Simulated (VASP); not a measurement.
Here is a VASP 6.6.1 calculation.

Contents of INCAR:

```
SYSTEM = MoS2
ALGO = Normal
DIPOL = 0.5 0.5 0.500
EDIFF = 1E-7
EDIFFG = -0.005
ENCUT = 500
GGA = PE
GGA_COMPAT = .FALSE.
IBRION = 2
IDIPOL = 3
ISIF = 3
ISMEAR = -1
LASPH = .TRUE.
LATTICE_CONSTRAINTS = .TRUE. .TRUE. .FALSE.
LCHARG = .FALSE.
LDIPOL = .TRUE.
LREAL = .FALSE.
LWAVE = .FALSE.
NELM = 120
NELMDL = -8
NELMIN = 4
NSW = 80
PREC = Accurate
SIGMA = 0.02
```

KPOINTS

```
k-points
0
G
  12 12 1
  0 0 0
```

The input POSCAR:

```
MoS2
1.0
    3.4681845800      0.0000000000      0.0000000000
   -1.7340922900      3.0035359513      0.0000000000
    0.0000000000      0.0000000000     18.0000000000
Mo S
1 2
Direct
    0.3333333333      0.6666666667      0.5000000000
    0.6666666667      0.3333333333      0.5940627489
    0.6666666667      0.3333333333      0.4059372511
```

Potentials or basis: VASP PAW PBE potentials, release 64 (Mo_sv, S).

Command:

```sh
$ cat potpaw_PBE.64/Mo_sv/POTCAR potpaw_PBE.64/S/POTCAR > POTCAR
$ mpirun -np 1 vasp_std > vasp.out
```

Q: Estimate the relaxed cell.

A: a = 3.184 Å, b = 3.184 Å, c = 18.000 Å, α = 90.00°, β = 90.00°, γ = 120.00°.

Q: Estimate the band gap on the k mesh.

A: 1.67 eV (least direct gap 1.68 eV).

Step by step:
```
step  energy change (eV)  largest force (eV/Å)  pressure (GPa)  volume (Å³)
   1              0.0000                2.7309           -7.56       187.50
   2             -0.7352                1.5548            8.18       138.99
   3             -1.2102                0.5917           -0.45       154.78
   4             -1.2104                0.5255           -0.19       154.16
   5             -1.2346                0.1811            0.05       156.07
   6             -1.2393                0.0655            0.23       157.39
   7             -1.2391                0.0663           -0.27       158.79
   8             -1.2399                0.0046            0.00       158.04
```

Caveat: the volume moved by over 15 % at a fixed basis, so the end points are rough; the relaxation moved the vacuum too, so the length across it says nothing of the material.

Time and hardware: the PBE cell relaxation behind this (3 atoms in its input) took 11 min of wall time on one MPI rank of Intel Xeon Platinum 8259CL (Skylake/Cascade Lake). The host was shared with other jobs, which can slow a run.
